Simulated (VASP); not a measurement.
# Al2ClF in VASP: notebook, part 2 of 2

VASP 6.6.1.

## Step 3: Single point, PBE

File INCAR:

```
SYSTEM = Al2ClF
ALGO = Normal
EDIFF = 1E-6
ENCUT = 520
GGA = PE
ISIF = 2
ISMEAR = 0
LASPH = .True.
LCHARG = .False.
LREAL = .False.
LWAVE = .False.
NBANDS = 18
NELM = 60
PREC = Accurate
SIGMA = 0.1
```

File KPOINTS:

```
k-points
0
Gamma
  10 10 18
  0 0 0
```

File POSCAR:

```
Al2ClF
1.0
    2.9526977319     -4.2546705303     -0.0165134546
    2.9526977319      4.2546705303     -0.0165134546
   -1.5486800216      0.0000000000      2.6180508266
Al Cl F
2 1 1
Direct
    0.2794254369      0.7205745631      0.0000000000
    0.7205745631      0.2794254369      0.0000000000
    0.0000000000      0.0000000000      0.0000000000
    0.5000000000      0.5000000000      0.0000000000
```

Potentials or basis: VASP PAW PBE potentials, release 64 (Al, Cl, F).

Launch:

```
cat potpaw_PBE.64/Al/POTCAR potpaw_PBE.64/Cl/POTCAR potpaw_PBE.64/F/POTCAR > POTCAR
mpirun -np 1 vasp_std > vasp.out
```

OUTCAR:

```text
SYSTEM = Al2ClF
   EDIFF = 1E-6
   ENCUT = 520
   GGA = PE
   ISIF = 2
   ISMEAR = 0
   LASPH = .True.
   LREAL = .False.
   NELM = 60
   PREC = Accurate

 ion  position               nearest neighbor table
   1  0.279  0.721  0.000-   4 1.88   3 2.38   2 2.99   2 2.99   2 3.00   2 3.00
   2  0.721  0.279  0.000-   4 1.88   3 2.38   1 2.99   1 2.99   1 3.00   1 3.00
   3  0.000  0.000  0.000-   1 2.38   2 2.38
   4  0.500  0.500  0.000-   1 1.88   2 1.88

  LATTYP: Found a base centered monoclinic cell.
 ALAT       =     5.9054878173
 B/A-ratio  =     1.4409209406
 C/A-ratio  =     0.5150816929
 COS(beta)  =    -0.5139368162

  Lattice vectors:

 A1 = (   2.9526977319,  -4.2546705303,  -0.0165134546)
 A2 = (   2.9526977319,   4.2546705303,  -0.0165134546)
 A3 = (  -1.5486800216,   0.0000000000,   2.6180508266)

Analysis of symmetry for initial positions (statically):
=====================================================================
 Subroutine PRICEL returns:
 Original cell was already a primitive cell.

 Routine SETGRP: Setting up the symmetry group for a
 base centered monoclinic supercell.

 Subroutine GETGRP returns: Found  4 space group operations
 (whereof  4 operations were pure point group operations)
 out of a pool of  4 trial point group operations.

The static configuration has the point symmetry C_2h.

Analysis of symmetry for dynamics (positions and initial velocities):
=====================================================================
 Subroutine PRICEL returns:
 Original cell was already a primitive cell.

 Routine SETGRP: Setting up the symmetry group for a
 base centered monoclinic supercell.

 Subroutine GETGRP returns: Found  4 space group operations
 (whereof  4 operations were pure point group operations)
 out of a pool of  4 trial point group operations.

The dynamic configuration has the point symmetry C_2h.
[... 115 lines left out ...]
   NUPDOWN=      -1.0000    fix difference up-down
   EMIN   =  10.00;   EMAX   =-10.00  energy-range for DOS
   EFERMI =   0.00;   METHOD = LEGACY
   ISMEAR =     0;   SIGMA  =   0.10  broadening in eV -4-tet -1-fermi 0-gaus
   EFERMI_NEDOS =   21; number of points for ismear=-14 and -15
   IALGO  =     38    algorithm
   IMIX   =      4    mixing-type and parameters
     AMIX     =   0.40;   BMIX     =  1.00
     AMIX_MAG =   1.60;   BMIX_MAG =  1.00
  volume/ion in A,a.u.               =      16.39       110.61
  Fermi-wavevector in a.u.,A,eV,Ry     =   1.102047  2.082567 16.524386  1.214508
  Thomas-Fermi vector in A             =   2.238484
   LORBIT       =      0    0 simple, 1 ext, 2 COOP (PROOUT), +10 PAW based schemes
   GGA     = PE    functional components
   LHFCALC =     F    Hartree Fock is set to
   AEXX    =    0.0000 exact exchange contribution
   IVDW    =     0    specifies the selected vdW correction
   LEPSILON=     F    determine dielectric tensor
   LRPA    =     F    only Hartree local field effects (RPA)
 non-spin polarized calculation
 Gauss-broadening in eV      SIGMA  =   0.10
  energy-cutoff  :      520.00
  volume of cell :       65.56
 maximum number of plane-waves:      1786
   NGX = 19   NGY = 19   NGZ = 11

 number of electron      20.0000004 magnetization

 Free energy of the ion-electron system (eV)
  ---------------------------------------------------
  ext. energy  EPLUGINS =         0.00000000
  ---------------------------------------------------
  free energy    TOTEN  =       -15.74221830 eV

  energy without entropy =      -15.73907333  energy(sigma->0) =      -15.74064581

 E-fermi :   5.3726     XC(G=0):  -9.7618

 val. band max:        5.3676973327   @ k =   0.3000   0.3000   0.3889
 cond. band min:       5.3745151620   @ k =   0.4000   0.4000   0.3889
 fundamental gap:      0.0068178293
 Fermi energy:         5.3726070099

 k-point     1 :       0.0000    0.0000    0.0000
  band No.  band energies     occupation
      1     -19.8315      2.00000
      2     -10.6504      2.00000
      3      -3.4342      2.00000
      4      -1.4020      2.00000
      5      -0.8128      2.00000
      6      -0.7072      2.00000
[... 481 lines left out ...]
      5      -1.2633      2.00000
      6      -0.2097      2.00000
[... 10 lines left out ...]
     17      14.2727      0.00000
     18      15.9694      0.00000

 [... further k-points ...]
[... 5 lines left out ...]
  --------------------------------------------------------------------------------------
  -------------------------------------------------------------------------------------
  Total       -0.0589889     -0.0331011     -0.0662497      0.0000000      0.0000000     -0.0046654
  in kB       -1.4415406     -0.8089093     -1.6189770      0.0000000      0.0000000     -0.1140118
  external PRESSURE =      -1.2898090 kB  Pullay stress =       0.0000000 kB

 VOLUME and BASIS-vectors are now :
 -----------------------------------------------------------------------------
  energy-cutoff  :      520.00
  volume of cell :       65.56
      direct lattice vectors                 reciprocal lattice vectors
     2.952697732 -4.254670530 -0.016513455     0.169898743 -0.117517913  0.100501788
     2.952697732  4.254670530 -0.016513455     0.169898743  0.117517913  0.100501788
    -1.548680022  0.000000000  2.618050827     0.002143285  0.000000000  0.383231392

 POSITION                                       TOTAL-FORCE (eV/Angst)
 -----------------------------------------------------------------------------------
      2.95270      1.87694     -0.01651         0.000000      0.013054      0.000000
      2.95270     -1.87694     -0.01651        -0.000000     -0.013054     -0.000000
      0.00000      0.00000      0.00000         0.000000      0.000000      0.000000
      2.95270      0.00000     -0.01651         0.000000      0.000000      0.000000
 -----------------------------------------------------------------------------------
    total drift:                                0.000000     -0.000000     -0.000000

  FREE ENERGIE OF THE ION-ELECTRON SYSTEM (eV)
  ---------------------------------------------------
  free  energy   TOTEN  =       -15.7422182989 eV

  energy  without entropy=      -15.7390733303  energy(sigma->0) =      -15.74064581
```

OSZICAR:

```text
N       E                     dE             d eps       ncg     rms          rms(c)
DAV:   1     0.753690640455E+02    0.75369E+02   -0.89929E+03 18072   0.952E+02
DAV:   2    -0.114591972442E+02   -0.86828E+02   -0.82435E+02 23104   0.184E+02
DAV:   3    -0.163902503590E+02   -0.49311E+01   -0.49082E+01 22796   0.445E+01
DAV:   4    -0.164251261823E+02   -0.34876E-01   -0.34866E-01 22836   0.435E+00
DAV:   5    -0.164255645400E+02   -0.43836E-03   -0.43835E-03 22826   0.482E-01    0.814E+00
DAV:   6    -0.157486086228E+02    0.67696E+00   -0.24197E+00 19660   0.118E+01    0.422E+00
DAV:   7    -0.157395378124E+02    0.90708E-02   -0.10813E-01 20572   0.246E+00    0.230E+00
DAV:   8    -0.157418197794E+02   -0.22820E-02   -0.22646E-02 22980   0.112E+00    0.422E-01
DAV:   9    -0.157421496221E+02   -0.32984E-03   -0.27473E-03 22282   0.443E-01    0.144E-01
DAV:  10    -0.157421804283E+02   -0.30806E-04   -0.34171E-04 20296   0.143E-01    0.772E-02
DAV:  11    -0.157422144728E+02   -0.34044E-04   -0.10660E-04 24302   0.903E-02    0.276E-02
DAV:  12    -0.157422181662E+02   -0.36934E-05   -0.19968E-05 21064   0.353E-02    0.524E-03
DAV:  13    -0.157422182989E+02   -0.13276E-06   -0.84752E-07 11596   0.653E-03
   1 F= -.15742218E+02 E0= -.15740646E+02  d E =-.314497E-02
```

It took 15 min on 1 thread of AMD EPYC 7R43 (Zen 3), shared host; peak memory 0.56 GiB.

What came out:

- Free energy: -15.7422 eV
- Pressure: -0.1 GPa
- Largest force: 0.013 eV/Å
- Band gap on the k mesh: zero (bands 10 and 11 overlap by 1.14 eV)

Forces in eV/Å, atoms in the order of the input:
```
Al   0.000  0.013  0.000
Al   0.000 -0.013  0.000
Cl   0.000  0.000  0.000
F    0.000  0.000  0.000
```

The gap in the log of VASP goes by the Fermi energy; the results here count the filled bands.